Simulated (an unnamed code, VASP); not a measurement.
# One calculation of Al9H, two programs

```
Al H
1.0
     2.85432    0.00000    0.00000
    -1.42716    9.70333    0.00000
     0.00000    0.00000   21.79027
Al H
9 1
Direct
  0.53245 0.06490 0.18357
  0.67097 0.34194 0.22928
  0.29867 0.59735 0.23842
  0.92638 0.85275 0.24756
  0.06397 0.12774 0.29371
  0.19959 0.40427 0.34526
  0.82885 0.65971 0.35245
  0.45264 0.91113 0.36076
  0.59252 0.18146 0.40340
  0.34252 0.93146 0.45756
```

Alike in both runs: task single point; functional PBE; k mesh 9 × 3 × 1; occupations gaussian, width 0.1 eV; no spin polarisation.

```csv
,VASP,unnamed code
version,VASP 6.6.1,unnamed code
potentials or method,"VASP PAW PBE potentials, release 64 (Al, H)","scalar-relativistic, plane waves, PAW"
plane-wave cutoff (eV),520,420
valence electrons in the cell,28,28
```

|  | VASP | unnamed code | unnamed code less VASP |
| --- | --- | --- | --- |
| gap on the k mesh at the Fermi level (eV) | none | none | - |
| rms of the force components (eV/Å) | 0.444 | 0.444 | 0.0000 |
| work function, face that differs most (eV) | 4.18 | 4.18 | -0.002 |

Atom by atom the forces differ by 0.001 eV/Å (rms over components). A gap of «none» marks a metal or a gap that the smearing closes. With one functional, cell and mesh, what is left measures potentials, basis and numerics.

Cost of the runs:

- unnamed code: 9.2 s of wall time on 1 thread of an Intel Xeon 6975P-C (Granite Rapids), started by `dft run input.yaml --threads 1 --pin off --max-ram 3072MiB --backend cpu --events-out ev --progress --plain --runs-dir out`.

Each run was timed once on a host shared with other jobs, which can slow it. A time includes anything else that the run computed. The unnamed code was a development build. These times show the scale of the cost.
